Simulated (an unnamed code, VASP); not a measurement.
## Two plane-wave programs on AlNi2

```
Al Ni
1.0
     3.97400    0.00000    0.00000
    -1.98700    3.44159    0.00000
     0.00000    0.00000    4.90426
Al Ni
2 4
Direct
  0.33333 0.66667 0.18987
  0.66667 0.33333 0.81013
  0.33333 0.66667 0.68511
  0.66667 0.33333 0.31489
  0.00000 0.00000 0.50000
  0.00000 0.00000 0.00000
```

Alike in both runs: task single point; functional r2SCAN; k mesh 12 × 12 × 8; occupations gaussian, width 0.1 eV; no spin polarisation.

```csv
,VASP,unnamed code
version,VASP 6.6.1,unnamed code
potentials or method,"VASP PAW PBE potentials, release 64 (Al, Ni)","scalar-relativistic, plane waves, PAW"
plane-wave cutoff (eV),520,500
valence electrons in the cell,46,78
```

VASP gave:

- gap on the k mesh at the Fermi level (eV): none
- pressure (GPa): 0.7
- traceless stress, the component that is largest in VASP (GPa): -0.05
- rms of the force components (eV/Å): 0.001

Which values does the unnamed code return?

gap on the k mesh at the Fermi level (eV): none; pressure (GPa): 0.7; traceless stress, the component that is largest in VASP (GPa): -0.04; rms of the force components (eV/Å): 0.004.

VASP's potentials were made for PBE, not for r2SCAN. Atom by atom the forces differ by 0.002 eV/Å (rms over components). A gap of «none» marks a metal or a gap that the smearing closes. With one functional, cell and mesh, what is left measures potentials, basis and numerics. VASP's potentials hold 46 valence electrons a cell and the unnamed code's 78, so a difference there can come from the potentials and not from the codes.

How long it took:

- unnamed code: 70 s of wall time on 1 thread of an Intel Xeon Platinum 8259CL (Skylake/Cascade Lake), started by `dft run input.yaml --threads 1 --pin off --max-ram 2560MiB --backend cpu --events-out ev --progress --plain --runs-dir out`.

Each run was timed once on a host shared with other jobs, which can slow it. A run may also have computed things that aren't shown. The unnamed code was a development build. These times show the scale of the cost.
